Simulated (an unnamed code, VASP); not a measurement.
**Two plane-wave programs on MgF2**

```
Mg F
1.0
     4.48619    0.00000    0.00000
     0.00000    4.48619    0.00000
     0.00000    0.00000    3.19415
Mg F
2 4
Direct
  0.50000 0.50000 0.50000
  0.00000 0.00000 0.00000
  0.69530 0.69530 0.00000
  0.80470 0.19530 0.50000
  0.30470 0.30470 0.00000
  0.19530 0.80470 0.50000
```

Alike in both runs: task single point; functional PBE; k mesh 6 × 6 × 8; occupations gaussian, width 0.02 eV; no spin polarisation.

|  | VASP | unnamed code |
| --- | --- | --- |
| version | VASP 6.6.1 | unnamed code |
| potentials or method | VASP PAW PBE potentials, release 64 (Mg_sv, F) | scalar-relativistic, plane waves, PAW |
| plane-wave cutoff (eV) | 840 | 420 |
| valence electrons in the cell | 48 | 48 |

```csv
,VASP,unnamed code,unnamed code less VASP
gap on the k mesh at the Fermi level (eV),7.11,7.13,+0.018
least direct gap on the mesh (eV),7.11,7.13,+0.018
pressure (GPa),6.0,5.9,-0.03
"traceless stress, the component that is largest in VASP (GPa)",-5.89,-5.92,-0.029
```

With one functional, cell and mesh, what is left measures potentials, basis and numerics.

Run times:

- unnamed code: 4.2 s of wall time on 1 thread of an Intel Xeon 6975P-C (Granite Rapids), started by `dft run input.yaml --threads 1 --pin off --max-ram 2560MiB --backend cpu --events-out ev --progress --plain --runs-dir out`.

Each run was timed once on a shared host, so it is rough. A time includes anything else that the run computed. The unnamed code was a development build.
